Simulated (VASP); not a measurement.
Wanted: the native input for a VASP 6.6.1 run.

```yaml
Task: single point
Functional: PBEsol
Potentials_or_basis: VASP PAW PBE potentials, release 64 (Nb_sv)
Cutoff: 500 eV
k_mesh: 6 × 6 × 6
Occupations: fermi-dirac, width 0.05 eV
Spin: no spin polarisation
Dipole_correction: no
Further_INCAR_settings: ALGO = Normal; EDIFF = 1e-06; NBANDS = 12
```

The structure of Nb lies in POSCAR:

```
Nb
1.0
   -1.6639500000      1.6639500000      1.6639500000
    1.6639500000     -1.6639500000      1.6639500000
    1.6639500000      1.6639500000     -1.6639500000
Nb
1
Direct
    0.0000000000      0.0000000000      0.0000000000
```

The input as run:

INCAR

```
ALGO = Normal
EDIFF = 1E-6
ENCUT = 500
GGA = PS
GGA_COMPAT = False
ISIF = 2
ISMEAR = -1
LASPH = True
LCHARG = True
LELF = True
LREAL = False
LVHAR = True
LWAVE = False
NBANDS = 12
NELM = 120
PREC = Accurate
SIGMA = 0.05
```

KPOINTS

```
k-points
0
Gamma
  6 6 6
```

Potentials or basis: VASP PAW PBE potentials, release 64 (Nb_sv).

Launch:

```console
$ cat potpaw_PBE.64/Nb_sv/POTCAR > POTCAR
$ mpirun -np 1 vasp_std > vasp.out
```

It gave:

| Property | Result |
| --- | --- |
| Pressure | -11.4 GPa |
| Band gap on the k mesh | zero (an odd number of electrons rules out a gap without spin polarisation) |

Caveat: the k points lie up to 0.45 Å⁻¹ apart, too coarse for converged energies and pressures of a metal; the PAW data sets were made with another functional, which shifts forces and pressure a little.

Wall time 5.6 s on 1 thread of Intel Xeon 8259CL, on a shared host, peak memory 0.14 GiB.
